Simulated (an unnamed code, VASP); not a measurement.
ZnSe in VASP and in the unnamed code

File INCAR:

```
  ALGO = Normal
  EDIFF = 1E-6
  ENCUT = 520
  GGA = PS
  ISIF = 2
  ISMEAR = 0
  LASPH = True
  LCHARG = False
  LREAL = False
  LWAVE = False
  NBANDS = 16
  NELM = 60
  PREC = Accurate
  SIGMA = 0.02
```

KPOINTS

```
k-points
0
Gamma
  8 8 8
```

The input POSCAR:

```
ZnSe
1.0
    0.0000000000      2.7809779680      2.7753103680
    2.8206511680      0.0000000000      2.7753103680
    2.8206511680      2.7809779680      0.0000000000
Zn Se
1 1
Direct
    0.0000000000      0.0000000000      0.0000000000
    0.7500000000      0.7500000000      0.7500000000
```

Input for the unnamed code:

```yaml
crystal:
  lattice:
    - [0.0, 2.780977968, 2.775310368]
    - [2.820651168, 0.0, 2.775310368]
    - [2.820651168, 2.780977968, 0.0]
  atoms:
    - { symbol: Zn, position: [0.0, 0.0, 0.0] }
    - { symbol: Se, position: [0.75, 0.75, 0.75] }
basis:
  ecutwfc: 420
kpoints:
  mp_grid: { grid: [8, 8, 8] }
hamiltonian:
  xc: pbesol
scf:
  occupations: { method: gaussian, width: 0.02 }
output:
  forces: true
  stress: true
  eigenvalues: true
  populations: true
  write_density: true
  write_potential: true
  elf: true
  volumetric_format: npy
```

Alike in both runs: task single point; functional PBEsol; k mesh 8 × 8 × 8; occupations gaussian, width 0.02 eV; no spin polarisation.

|  | VASP | unnamed code |
| --- | --- | --- |
| version | VASP 6.6.1 | unnamed code |
| potentials or method | VASP PAW PBE potentials, release 64 (Zn, Se), cutoff 520 eV | scalar-relativistic, plane waves, PAW |
| valence electrons in the cell | 18 | 28 |

The unnamed code gave:

```
gap on the k mesh at the Fermi level (eV)                     : 1.32
least direct gap on the mesh (eV)                             : 1.32
pressure (GPa)                                                : 1.8
traceless stress, the component that is largest in VASP (GPa) : -0.37
```

Task: Which values does VASP return?

Result: gap on the k mesh at the Fermi level (eV): 1.32; least direct gap on the mesh (eV): 1.32; pressure (GPa): 2.1; traceless stress, the component that is largest in VASP (GPa): -0.36.

VASP's potentials were made for PBE, not for PBEsol. VASP's potentials hold 18 valence electrons a cell and the unnamed code's 28, so a difference there can come from the potentials and not from the codes.

Cost of the runs:

|  | VASP | unnamed code |
| --- | --- | --- |
| wall time | not given | 11 s |
| run on | 1 core | 1 thread |
| processor | Intel Xeon 8259CL | not recorded |
| launch command | `mpirun -np 1 vasp_std > vasp.out` | `dft run input.yaml --threads 1 --pin off --max-ram 1331MiB --backend cpu --events-out ev --progress --plain --runs-dir out` |

Each time is that of a single run on a host shared with other jobs, which can slow it. A time includes anything else that the run computed. The unnamed code was a development build. These times show the scale of the cost.
